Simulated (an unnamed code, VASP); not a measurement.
# CdSiP2 in VASP and in the unnamed code

File POSCAR:

```
CdSiP2
1.0
   -2.8180970905      2.8180970905      5.1891080461
    2.8180970905     -2.8180970905      5.1891080461
    2.8180970905      2.8180970905     -5.1891080461
Cd Si P
2 2 4
Direct
    0.7500000000      0.2500000000      0.5000000000
    0.0000000000      0.0000000000      0.0000000000
    0.5000000000      0.5000000000      0.0000000000
    0.2500000000      0.7500000000      0.5000000000
    0.8750000000      0.8288409876      0.4538409876
    0.1711590124      0.6250000000      0.0461590124
    0.3750000000      0.4211590124      0.5461590124
    0.5788409876      0.1250000000      0.9538409876
```

INCAR.step1

```
ALGO     = Normal         # electronic algorithm
EDIFF    = 1E-5           # SCF threshold, eV
ENCUT    = 550            # plane-wave cutoff, eV
GGA      = PE             # functional
GGA_COMPAT= False        
ISMEAR   = 0              # smearing method
LASPH    = True           # aspherical terms in the spheres
LCHARG   = False          # write CHGCAR
LREAL    = False          # projectors in reciprocal space
LWAVE    = True           # write WAVECAR
NBANDS   = 36             # bands
NELM     = 120            # most SCF steps
PREC     = Accurate       # precision mode
SIGMA    = 0.01           # smearing width, eV
```

The input INCAR.step2:

```
ALGO     = Normal         # electronic algorithm
EDIFF    = 1E-6           # SCF threshold, eV
ENCUT    = 550            # plane-wave cutoff, eV
GGA_COMPAT= False        
ISIF     = 2              # what is computed and relaxed
ISMEAR   = 0              # smearing method
ISTART   = 1            
LASPH    = True           # aspherical terms in the spheres
LCHARG   = True           # write CHGCAR
LELF     = True           # ELF
LMIXTAU  = True         
LREAL    = False          # projectors in reciprocal space
LVHAR    = True         
LWAVE    = False          # write WAVECAR
METAGGA  = R2SCAN         # meta-GGA
NBANDS   = 36             # bands
NELM     = 120            # most SCF steps
PREC     = Accurate       # precision mode
SIGMA    = 0.01           # smearing width, eV
```

Contents of KPOINTS:

```
k-points
0
Gamma
  6 6 6
```

Input for the unnamed code:

```yaml
crystal:
  lattice:
    - [-2.8180970905, 2.8180970905, 5.1891080461]
    - [2.8180970905, -2.8180970905, 5.1891080461]
    - [2.8180970905, 2.8180970905, -5.1891080461]
  atoms:
    - { symbol: Cd, position: [0.75, 0.25, 0.5] }
    - { symbol: Cd, position: [0.0, 0.0, 0.0] }
    - { symbol: Si, position: [0.5, 0.5, 0.0] }
    - { symbol: Si, position: [0.25, 0.75, 0.5] }
    - { symbol: P, position: [0.875, 0.8288409876, 0.4538409876] }
    - { symbol: P, position: [0.1711590124, 0.625, 0.0461590124] }
    - { symbol: P, position: [0.375, 0.4211590124, 0.5461590124] }
    - { symbol: P, position: [0.5788409876, 0.125, 0.9538409876] }
kpoints:
  mp_grid: { grid: [6, 6, 6] }
hamiltonian:
  xc: r2scan
scf:
  occupations: { method: fixed }
  n_extra_bands: 6
output:
  forces: true
  stress: true
  eigenvalues: true
```

Alike in both runs: task single point; functional r2SCAN; k mesh 6 × 6 × 6; no spin polarisation.

|  | VASP | unnamed code |
| --- | --- | --- |
| version | VASP 6.6.1 | unnamed code |
| potentials or method | VASP PAW PBE potentials, release 64 (Cd, Si, P) | plane waves, PAW |
| plane-wave cutoff (eV) | 550 | 500 |
| occupations | gaussian, width 0.01 eV | fixed |
| valence electrons in the cell | 52 | 68 |

|  | VASP | unnamed code | unnamed code less VASP |
| --- | --- | --- | --- |
| gap on the k mesh at the Fermi level (eV) | 1.56 | 1.55 | -0.006 |
| pressure (GPa) | 2.7 | 2.7 | +0.08 |
| traceless stress, the component that is largest in VASP (GPa) | -0.10 | -0.10 | -0.007 |
| rms of the force components (eV/Å) | 0.002 | 0.023 | +0.0211 |

VASP's potentials were made for PBE, not for r2SCAN. Atom by atom the forces differ by 0.025 eV/Å (rms over components). VASP's potentials hold 52 valence electrons a cell and the unnamed code's 68, so a difference there can come from the potentials and not from the codes.

How long it took:

|  | VASP | unnamed code |
| --- | --- | --- |
| wall time | not given | 20 s |
| run on | 1 core | 2 threads |
| processor | virtual AMD Turin | Arm Neoverse V1 |
| launch command | `mpirun -np 1 vasp_std > vasp.out` | `dft run input.yaml --threads 2 --pin off --max-ram 3686MiB --backend cpu --events-out ev --progress --plain --runs-dir out` |

Each time is that of a single run on a shared host, so it is rough. A time includes anything else that the run computed. The unnamed code was a development build.
